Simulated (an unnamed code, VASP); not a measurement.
# TiAl in VASP and in the unnamed code

File INCAR:

```
SYSTEM = TiAl
PREC = Accurate ; ENCUT = 600
EDIFF = 1E-7 ; ISMEAR = 0
SIGMA = 0.1 ; LREAL = .False.
LASPH = .True. ; NELM = 60
ALGO = Normal ; ISIF = 3
LWAVE = .False. ; LCHARG = .False.
GGA = PE ; IBRION = 2
NSW = 90 ; EDIFFG = -0.04
```

File KPOINTS:

```
Automatic mesh
0
Gamma
  6 6 4
  0 0 0
```

Contents of POSCAR:

```
TiAl
1.0
    2.2684859100     -2.2941453800      0.0000000000
    2.2684859100      2.2941453800      0.0000000000
    0.0000000000      0.0000000000      6.8075546000
Ti Al
2 2
Direct
    0.0000000000      0.0000000000      0.3477057500
    0.0000000000      0.0000000000      0.6522942500
    0.5000000000      0.5000000000      0.0000000000
    0.0000000000      0.0000000000      0.0000000000
```

Input for the unnamed code:

```yaml
crystal:
  lattice:
    - [2.26848591, -2.29414538, 0.0]
    - [2.26848591, 2.29414538, 0.0]
    - [0.0, 0.0, 6.8075546]
  atoms:
    - { symbol: Ti, position: [0.0, 0.0, 0.34770575] }
    - { symbol: Ti, position: [0.0, 0.0, 0.65229425] }
    - { symbol: Al, position: [0.5, 0.5, 0.0] }
    - { symbol: Al, position: [0.0, 0.0, 0.0] }
basis:
  ecutwfc: 420
kpoints:
  mp_grid: { grid: [6, 6, 4] }
hamiltonian:
  xc: pbe
scf:
  occupations: { method: gaussian, width: 0.1 }
  lower_state_search: "off"
output:
  forces: true
  stress: true
  eigenvalues: true
relax:
  adjacent_minimum: "off"
  f_tol: 0.04
  max_steps: 70
  cell: { stress_tol: 0.4 }
```

Alike in both runs: task relaxation of cell and atoms; functional PBE; k mesh 6 × 6 × 4; occupations gaussian, width 0.1 eV; no spin polarisation.

|  | VASP | unnamed code |
| --- | --- | --- |
| version | VASP 6.6.1 | unnamed code |
| potentials or method | VASP PAW PBE potentials, release 64 (Ti_sv, Al) | scalar-relativistic, plane waves, PAW |
| plane-wave cutoff (eV) | 600 | 420 |
| valence electrons in the cell | 30 | 30 |

The unnamed code gave:

```
gap on the k mesh at the Fermi level, each at its own relaxed structure (eV)  : none
relaxed volume (Å³/atom)                                                      : 22.27
relaxed length of the cell vector where the two differ most in proportion (Å) : 7.035
```

Problem. What did VASP give for the same quantities?

Solution. gap on the k mesh at the Fermi level, each at its own relaxed structure (eV): none; relaxed volume (Å³/atom): 22.32; relaxed length of the cell vector where the two differ most in proportion (Å): 7.066.

A gap of «none» marks a metal or a gap that the smearing closes.

Noted on VASP's run: the volume moved by over 15 %.

Run times:

|  | VASP | unnamed code |
| --- | --- | --- |
| wall time | not given | 60 s |
| run on | 1 core | 1 thread |
| processor | Intel Xeon 8259CL | Intel Xeon at 2.7 GHz |
| launch command | `mpirun -np 1 vasp_std > vasp.out` | `dft run input.yaml --threads 1 --pin off --max-ram 2560MiB --backend cpu --events-out ev --progress --plain --runs-dir out` |

Each run was timed once on a shared host, so it is rough. The unnamed code's time covers its whole relaxation, of 10 steps. The unnamed code was a development build.
